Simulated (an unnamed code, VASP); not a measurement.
InOs in VASP and in the unnamed code

The input INCAR:

```
SYSTEM = InOs
ALGO = Fast
EDIFF = 1E-7
ENCUT = 520
GGA = PE
ISIF = 2
ISMEAR = 0
LASPH = .True.
LCHARG = .False.
LREAL = .False.
LWAVE = .False.
NBANDS = 29
NELM = 80
PREC = Accurate
SIGMA = 0.1
```

File KPOINTS:

```
k-points
0
Gamma
  6 6 4
  0 0 0
```

POSCAR

```
InOs
1.0
    4.6074409858     -1.4903895822      0.0000000000
    4.6074409858      1.4903895822      0.0000000000
   -1.3607527700      0.0000000000      5.2479638037
In Os
2 2
Direct
    0.5000000000      0.5000000000      0.0000000000
    0.0000000000      0.0000000000      0.5000000000
    0.7449885979      0.7449885979      0.7889864591
    0.2550114021      0.2550114021      0.2110135409
```

Input for the unnamed code:

```yaml
crystal:
  lattice:
    - [4.6074409858, -1.4903895822, 0.0]
    - [4.6074409858, 1.4903895822, 0.0]
    - [-1.36075277, 0.0, 5.2479638037]
  atoms:
    - { symbol: In, position: [0.5, 0.5, 0.0] }
    - { symbol: In, position: [0.0, 0.0, 0.5] }
    - { symbol: Os, position: [0.7449885979, 0.7449885979, 0.7889864591] }
    - { symbol: Os, position: [0.2550114021, 0.2550114021, 0.2110135409] }
basis:
  ecutwfc: 420
kpoints:
  mp_grid: { grid: [6, 6, 4] }
hamiltonian:
  xc: pbe
scf:
  occupations: { method: gaussian, width: 0.1 }
  lower_state_search: "off"
output:
  forces: true
  stress: true
  eigenvalues: true
```

Change from the starting cell: the structure that the rattled cell fell into.

Alike in both runs: task single point; functional PBE; k mesh 6 × 6 × 4; occupations gaussian, width 0.1 eV; no spin polarisation.

```csv
,VASP,unnamed code
version,VASP 6.6.1,unnamed code
potentials or method,"VASP PAW PBE potentials, release 64 (In_d, Os), cutoff 520 eV","scalar-relativistic, plane waves, PAW"
valence electrons in the cell,42,58
```

|  | VASP | unnamed code | unnamed code less VASP |
| --- | --- | --- | --- |
| gap on the k mesh at the Fermi level (eV) | none | none | - |
| pressure (GPa) | 0.1 | 0.2 | +0.05 |
| traceless stress, the component that is largest in VASP (GPa) | -0.75 | -0.78 | -0.033 |
| rms of the force components (eV/Å) | 0.030 | 0.028 | -0.0021 |

Atom by atom the forces differ by 0.002 eV/Å (rms over components). A gap of «none» marks a metal or a gap that the smearing closes. The functional is the same, so the differences come from potentials, cutoffs and numerics. VASP's potentials hold 42 valence electrons a cell and the unnamed code's 58, so a difference there can come from the potentials and not from the codes.

The k mesh is coarse, so the values compare programs but aren't converged. Spin-orbit coupling is off throughout.

Time and hardware:

- unnamed code: 3.7 s of wall time on 1 thread of an Intel Xeon Platinum 8488C (Sapphire Rapids), started by `dft run input.yaml --threads 1 --pin off --max-ram 2560MiB --backend cpu --events-out ev --progress --plain --runs-dir out`.

Each run was timed once on a host shared with other jobs, which can slow it. A time includes anything else that the run computed. The unnamed code was a development build. These times show the scale of the cost.
